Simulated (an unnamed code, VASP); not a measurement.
## CaF2: VASP beside the unnamed code

```
Ca F
1.0
     3.58412    0.00000    0.00000
    -1.79206    3.10394    0.00000
     0.00000    0.00000    4.32082
Ca F
1 2
Cartesian
  0.0000 0.0000 0.0000
  0.0000 2.0693 3.3587
  1.7921 1.0346 0.9621
```

Alike in both runs: functional PBE; dispersion D3(BJ); k mesh 6 × 6 × 4; occupations gaussian, width 0.1 eV; no spin polarisation.

The unnamed code relaxed the structure, and its values are those at the end. VASP's run is a single point on that final structure, the one shown.

|  | VASP | unnamed code |
| --- | --- | --- |
| version | VASP 6.6.1 | unnamed code |
| potentials or method | VASP PAW PBE potentials, release 64 (Ca_sv, F) | scalar-relativistic, plane waves, PAW |
| plane-wave cutoff (eV) | 600 | 420 |
| valence electrons in the cell | 24 | 24 |

|  | VASP | unnamed code | unnamed code less VASP |
| --- | --- | --- | --- |
| gap on the k mesh at the Fermi level (eV) | 6.58 | 6.59 | +0.014 |
| least direct gap on the mesh (eV) | 6.58 | 6.59 | +0.014 |
| pressure (GPa) | 0.3 | 0.1 | -0.21 |
| rms of the force components (eV/Å) | 0.021 | 0.003 | -0.0183 |

Time and hardware:

- unnamed code: 12 s of wall time on 1 thread of an AMD EPYC 7R43 (Zen 3), started by `dft run input.yaml --threads 1 --pin off --max-ram 2048MiB --backend cpu --events-out ev --progress --plain --runs-dir out`.

Each run was timed once on a shared host, so it is rough. The unnamed code's time covers its whole relaxation, of 8 steps. The unnamed code was a development build.
